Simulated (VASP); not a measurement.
# SiS2 (P-3m1) in VASP: further runs

SiS2 is run at these levels: PBE, LDA; tasks: single point.

Everything below comes from runs of VASP 6.6.1. Logs are shortened: lines on timing, memory, paths and dates and some standing lists are left out, and cuts for length are marked.

### Step 1. The cell of the first run

The structure is trigonal, space group P-3m1 (No. 164). Conventional cell: a = 3.281 Å, b = 3.281 Å, c = 5.893 Å, α = 90.00°, β = 90.00°, γ = 120.00°. Si (site symmetry -3m) has 6 S at 2.31 Å within 3.0 Å. Within 3.0 Å of S (site symmetry 3m) lie 3 Si at 2.31 Å.

### Step 2. Single point, PBE

INCAR reads:

```
ALGO = Normal
EDIFF = 1E-6
ENCUT = 500
GGA = PE
GGA_COMPAT = False
ISIF = 2
ISMEAR = 0
LASPH = True
LCHARG = True
LELF = True
LREAL = False
LVHAR = True
LWAVE = False
NBANDS = 15
NELM = 120
PREC = Accurate
SIGMA = 0.01
```

KPOINTS reads:

```
k-points
0
Gamma
  6 6 2
```

POSCAR reads:

```
SiS2
1.0
    3.2811377203      0.0000000000      0.0000000000
   -1.6405688601      2.8415486191      0.0000000000
    0.0000000000      0.0000000000      5.8925371536
Si S
1 2
Direct
    0.0000000000      0.0000000000      0.0000000000
    0.3333333333      0.6666666667      0.2228893834
    0.6666666667      0.3333333333      0.7771106166
```

Potentials or basis: VASP PAW PBE potentials, release 64 (Si, S).

Launch:

```console
> cat potpaw_PBE.64/Si/POTCAR potpaw_PBE.64/S/POTCAR > POTCAR
> mpirun -np 1 vasp_std > vasp.out
```

OUTCAR:

```text
EDIFF = 1E-6
   ENCUT = 500
   GGA = PE
   ISIF = 2
   ISMEAR = 0
   LASPH = True
   LREAL = False
   NELM = 120
   PREC = Accurate

 ion  position               nearest neighbor table
   1  0.000  0.000  0.000-   2 2.31   3 2.31   2 2.31   3 2.31   3 2.31   2 2.31
   2  0.333  0.667  0.223-   1 2.31   1 2.31   1 2.31
   3  0.667  0.333  0.777-   1 2.31   1 2.31   1 2.31

  LATTYP: Found a hexagonal cell.
 ALAT       =     3.2811377203
 C/A-ratio  =     1.7958822993

  Lattice vectors:

 A1 = (   3.2811377203,   0.0000000000,   0.0000000000)
 A2 = (  -1.6405688601,   2.8415486191,   0.0000000000)
 A3 = (   0.0000000000,   0.0000000000,   5.8925371536)

Analysis of symmetry for initial positions (statically):
=====================================================================
 Subroutine PRICEL returns:
 Original cell was already a primitive cell.

 Routine SETGRP: Setting up the symmetry group for a
 hexagonal supercell.

 Subroutine GETGRP returns: Found 12 space group operations
 (whereof 12 operations were pure point group operations)
 out of a pool of 24 trial point group operations.

The static configuration has the point symmetry D_3d.

Analysis of symmetry for dynamics (positions and initial velocities):
=====================================================================
 Subroutine PRICEL returns:
 Original cell was already a primitive cell.

 Routine SETGRP: Setting up the symmetry group for a
 hexagonal supercell.

 Subroutine GETGRP returns: Found 12 space group operations
 (whereof 12 operations were pure point group operations)
 out of a pool of 24 trial point group operations.

The dynamic configuration has the point symmetry D_3d.

 Subroutine INISYM returns: Found 12 space group operations
 (whereof 12 operations are pure point group operations),
 and found     1 'primitive' translations

----------------------------------------------------------------------------------------

                                     Primitive cell

  volume of cell :      54.9391

  direct lattice vectors                    reciprocal lattice vectors
     3.281137720  0.000000000  0.000000000     0.304772334  0.175960389  0.000000000
    -1.640568860  2.841548619  0.000000000     0.000000000  0.351920778  0.000000000
     0.000000000  0.000000000  5.892537154     0.000000000  0.000000000  0.169706185

  length of vectors
     3.281137720  3.281137720  5.892537154     0.351920778  0.351920778  0.169706185

  position of ions in fractional coordinates (direct lattice)
     0.000000000  0.000000000  0.000000000
     0.333333333  0.666666667  0.222889383
     0.666666667  0.333333333  0.777110617

  ion indices of the primitive-cell ions
   primitive index   ion index
                 1           1
                 2           2
                 3           3

----------------------------------------------------------------------------------------

 KPOINTS: k-points

Automatic generation of k-mesh.
 Grid dimensions read from file:
 generate k-points for:    6    6    2

 Generating k-lattice:

  Cartesian coordinates                     Fractional coordinates (reciprocal lattice)
     0.050795389  0.029326731  0.000000000     0.166666667 -0.000000000  0.000000000
     0.000000000  0.058653463  0.000000000     0.000000000  0.166666667  0.000000000
     0.000000000  0.000000000  0.084853092     0.000000000  0.000000000  0.500000000

  Length of vectors
     0.058653463  0.058653463  0.084853092

  Shift w.r.t. Gamma in fractional coordinates (k-lattice)
     0.000000000  0.000000000  0.000000000

 Subroutine IBZKPT returns following result:
 ===========================================

 Found     14 irreducible k-points:

 Following reciprocal coordinates:
            Coordinates               Weight
  0.000000  0.000000  0.000000      1.000000
  0.166667  0.000000  0.000000      6.000000
  0.333333  0.000000  0.000000      6.000000
  0.500000  0.000000  0.000000      3.000000
  0.166667  0.166667  0.000000      6.000000
  0.333333  0.166667  0.000000     12.000000
  0.333333  0.333333  0.000000      2.000000
  0.000000  0.000000  0.500000      1.000000
  0.166667  0.000000  0.500000      6.000000
  0.333333  0.000000  0.500000      6.000000
  0.500000  0.000000  0.500000      3.000000
  0.166667  0.166667  0.500000      6.000000
  0.333333  0.166667  0.500000     12.000000
  0.333333  0.333333  0.500000      2.000000
   k-points           NKPTS =     14   k-points in BZ     NKDIM =     14   number of bands    NBANDS=     15
   number of dos      NEDOS =    301   number of ions     NIONS =      3
   total plane-waves  NPLWV =  27648
   dimension x,y,z NGX =    24 NGY =   24 NGZ =   48
   dimension x,y,z NGXF=    48 NGYF=   48 NGZF=   96
   ions per type =               1   2
   NGX,Y,Z   is equivalent  to a cutoff of  12.16, 12.16, 13.54 a.u.
   NGXF,Y,Z  is equivalent  to a cutoff of  24.32, 24.32, 27.08 a.u.
 SYSTEM =  unknown system
   PREC   = accura    normal or accurate (medium, high low for compatibility)
   ISTART =      0    job   : 0-new  1-cont  2-samecut
   ICHARG =      2    charge: 1-file 2-atom 10-const
   ISPIN  =      1    spin polarized calculation?
   LNONCOLLINEAR =      F non collinear calculations
   LSORBIT =      F    spin-orbit coupling
   LASPH  =      T    aspherical Exc in radial PAW
   ENCUT  =  500.0 eV  36.75 Ry    6.06 a.u.   5.98  5.98 10.74*2*pi/ulx,y,z
   NELM   =    120;   NELMIN=  2; NELMDL= -5     # of ELM steps
   EDIFF  = 0.1E-05   stopping-criterion for ELM
   LREAL  =      F    real-space projection
   EDIFFG = 0.1E-04   stopping-criterion for IOM
   NSW    =      0    number of steps for IOM
   IBRION =     -1    ionic relax: 0-MD 1-quasi-New 2-CG
   NFREE  =      0    steps in history (QN), initial steepest desc. (CG)
   ISIF   =      2    stress and relaxation
   ISYM   =      2    0-nonsym 1-usesym 2-fastsym
   POTIM  = 0.5000    time-step for ionic-motion
   TEBEG  =    0.0;   TEEND  =   0.0 temperature during run
   PSTRESS=    0.0 pullay stress
   NELECT =      16.0000    total number of electrons
   NUPDOWN=      -1.0000    fix difference up-down
   EMIN   =  10.00;   EMAX   =-10.00  energy-range for DOS
   EFERMI =   0.00;   METHOD = LEGACY
   ISMEAR =     0;   SIGMA  =   0.01  broadening in eV -4-tet -1-fermi 0-gaus
   EFERMI_NEDOS =   21; number of points for ismear=-14 and -15
   IALGO  =     38    algorithm
   IMIX   =      4    mixing-type and parameters
     AMIX     =   0.40;   BMIX     =  1.00
     AMIX_MAG =   1.60;   BMIX_MAG =  1.00
  volume/ion in A,a.u.               =      18.31       123.58
  Fermi-wavevector in a.u.,A,eV,Ry     =   1.085144  2.050626 16.021382  1.177538
  Thomas-Fermi vector in A             =   2.221251
   LORBIT       =      0    0 simple, 1 ext, 2 COOP (PROOUT), +10 PAW based schemes
   GGA     = PE    functional components
   LHFCALC =     F    Hartree Fock is set to
   AEXX    =    0.0000 exact exchange contribution
   IVDW    =     0    specifies the selected vdW correction
   LEPSILON=     F    determine dielectric tensor
   LRPA    =     F    only Hartree local field effects (RPA)
 non-spin polarized calculation
 Gauss-broadening in eV      SIGMA  =   0.01
  energy-cutoff  :      500.00
  volume of cell :       54.94
 maximum number of plane-waves:      1404
 NGX is ok and might be reduce to    24
   NGX = 11   NGY = 11   NGZ = 21

 number of electron      15.9999996 magnetization

 Free energy of the ion-electron system (eV)
  ---------------------------------------------------
  ext. energy  EPLUGINS =         0.00000000
  ---------------------------------------------------
  free energy    TOTEN  =       -15.27498187 eV

  energy without entropy =      -15.27498187  energy(sigma->0) =      -15.27498187

 E-fermi :   5.0473     XC(G=0):  -9.7448

 val. band max:        4.9736936614   @ k =   0.1667   0.0000   0.0000
 cond. band min:       6.3745339142   @ k =   0.5000   0.0000   0.0000
 fundamental gap:      1.4008402528
 Fermi energy:         5.0473174385

 k-point     1 :       0.0000    0.0000    0.0000
  band No.  band energies     occupation
      1     -10.4327      2.00000
      2      -7.6203      2.00000
      3      -1.0447      2.00000
      4       4.4665      2.00000
      5       4.4665      2.00000
      6       4.5748      2.00000
      7       4.5748      2.00000
      8       4.8183      2.00000
      9       8.8114      0.00000
     10       9.5360      0.00000
     11      10.2744      0.00000
     12      10.2744      0.00000
     13      12.2755      0.00000
     14      13.4273      0.00000
     15      13.4273      0.00000

 k-point     2 :       0.1667    0.0000    0.0000
  band No.  band energies     occupation
      1     -10.0178      2.00000
      2      -7.3454      2.00000
      3      -0.8095      2.00000
      4       1.8132      2.00000
      5       3.2842      2.00000
      6       3.3655      2.00000
      7       4.7850      2.00000
      8       4.9737      2.00000
      9       8.7189      0.00000
     10      10.5152      0.00000
     11      10.9699      0.00000
     12      11.5361      0.00000
     13      12.3683      0.00000
     14      13.3779      0.00000
     15      14.3004      0.00000
[... 185 lines left out ...]
      3      -2.6268      2.00000
      4      -0.5771      2.00000
      5       0.7674      2.00000
      6       1.9912      2.00000
      7       3.7686      2.00000
      8       4.3103      2.00000
      9       8.0268      0.00000
     10      10.5158      0.00000
     11      11.3434      0.00000
     12      11.6886      0.00000
     13      12.1513      0.00000
     14      14.4057      0.00000
     15      15.5957      0.00000

 k-point    14 :       0.3333    0.3333    0.5000
  band No.  band energies     occupation
      1      -6.8767      2.00000
      2      -6.8767      2.00000
      3      -3.1889      2.00000
      4      -0.0826      2.00000
      5      -0.0826      2.00000
      6       0.4613      2.00000
      7       4.2164      2.00000
      8       4.2164      2.00000
      9       8.6401      0.00000
     10      10.8824      0.00000
     11      10.8824      0.00000
     12      12.2338      0.00000
     13      14.4503      0.00000
     14      14.6815      0.00000
     15      14.6815      0.00000

------------------------ aborting loop because EDIFF is reached ----------------------------------------

  FORCE on cell =-STRESS in cart. coord.  units (eV):
  Direction    XX          YY          ZZ          XY          YZ          ZX
  --------------------------------------------------------------------------------------
  -------------------------------------------------------------------------------------
  Total        0.7375917      0.7375917      0.9081049      0.0000000      0.0000000      0.0000000
  in kB       21.5102139     21.5102139     26.4828499      0.0000000      0.0000000      0.0000000
  external PRESSURE =      23.1677592 kB  Pullay stress =       0.0000000 kB

 VOLUME and BASIS-vectors are now :
 -----------------------------------------------------------------------------
  energy-cutoff  :      500.00
  volume of cell :       54.94
      direct lattice vectors                 reciprocal lattice vectors
     3.281137720  0.000000000  0.000000000     0.304772334  0.175960389  0.000000000
    -1.640568860  2.841548619  0.000000000     0.000000000  0.351920778  0.000000000
     0.000000000  0.000000000  5.892537154     0.000000000  0.000000000  0.169706185

 POSITION                                       TOTAL-FORCE (eV/Angst)
 -----------------------------------------------------------------------------------
      0.00000      0.00000      0.00000        -0.000000      0.000000     -0.000000
     -0.00000      1.89437      1.31338         0.000000     -0.000000      0.109482
      1.64057      0.94718      4.57915        -0.000000      0.000000     -0.109482
 -----------------------------------------------------------------------------------
    total drift:                                0.000000     -0.000000      0.000000

  FREE ENERGIE OF THE ION-ELECTRON SYSTEM (eV)
  ---------------------------------------------------
  free  energy   TOTEN  =       -15.2749818737 eV

  energy  without entropy=      -15.2749818737  energy(sigma->0) =      -15.27498187
```

Wall time 9.4 s (1 thread of Intel Xeon Platinum 8259CL at 2.50GHz (Skylake/Cascade Lake), shared host); peak memory 0.16 GiB.

What came out:

| Item | Value |
| --- | --- |
| Free energy | -15.2750 eV |
| Pressure | 2.3 GPa |
| Largest force | 0.109 eV/Å |
| Band gap on the k mesh | 1.40 eV, indirect (least direct gap 1.96 eV) |

Forces in eV/Å, atoms in the order of the input:
```
Si   0.000  0.000  0.000
S    0.000  0.000  0.109
S    0.000  0.000 -0.109
```

Caveat: the k points lie up to 0.53 Å⁻¹ apart; this functional lacks dispersion, which binds the layers, so the pressure and a relaxed spacing across them are unreliable. A k mesh can miss the band edges.

### Step 3. Single point, LDA

INCAR reads:

```
ALGO     = Normal         # electronic algorithm
EDIFF    = 1E-6           # SCF threshold, eV
ENCUT    = 500            # plane-wave cutoff, eV
GGA      = CA             # functional
GGA_COMPAT= False        
ISIF     = 2              # what is computed and relaxed
ISMEAR   = 0              # smearing method
LASPH    = True           # aspherical terms in the spheres
LCHARG   = False          # write CHGCAR
LREAL    = False          # projectors in reciprocal space
LWAVE    = False          # write WAVECAR
NBANDS   = 15             # bands
NELM     = 120            # most SCF steps
PREC     = Accurate       # precision mode
SIGMA    = 0.01           # smearing width, eV
```

KPOINTS is that of step 2.

POSCAR is that of step 2.

Potentials or basis: VASP PAW LDA potentials, release 64 (Si, S).

Launch:

```console
> cat potpaw_LDA.64/Si/POTCAR potpaw_LDA.64/S/POTCAR > POTCAR
> mpirun -np 1 vasp_std > vasp.out
```

Wall time 7.3 s (1 thread of Intel Xeon Platinum 8259CL at 2.50GHz (Skylake/Cascade Lake), shared host); peak memory 0.14 GiB.

Results (log left out):

```
Free energy            : -17.2299 eV
Pressure               : -2.3 GPa
Largest force          : 0.092 eV/Å
Band gap on the k mesh : 1.26 eV, indirect (least direct gap 1.83 eV)
```

Forces in eV/Å, atoms in the order of the input:
```
Si   0.000  0.000  0.000
S    0.000  0.000 -0.092
S    0.000  0.000  0.092
```

Stress tensor (GPa, compression positive):
```
-2.71  0.00  0.00
 0.00 -2.71  0.00
 0.00  0.00 -1.62
```

Levels at points of the mesh, in eV from the valence-band top:
```csv
k point,band 4,band 5,band 6,band 7,band 8,band 9,band 10,band 11,band 12,band 13
"(0.00, 0.00, 0.00)",-0.51,-0.51,-0.41,-0.41,-0.15,3.64,4.42,5.21,5.21,7.12
"(0.50, 0.00, 0.00)",-5.74,-3.09,-2.99,-1.28,-0.57,1.26,4.85,5.47,6.65,8.03
"(0.00, 0.00, 0.50)",-2.09,-0.47,-0.47,-0.43,-0.43,4.16,4.46,5.06,5.06,8.22
"(0.50, 0.00, 0.50)",-5.99,-3.03,-2.24,-1.12,-0.72,1.36,5.05,5.06,5.56,7.25
```

Caveat: the k points lie up to 0.53 Å⁻¹ apart. A k mesh can miss the band edges.

[end of part 1 of 2]
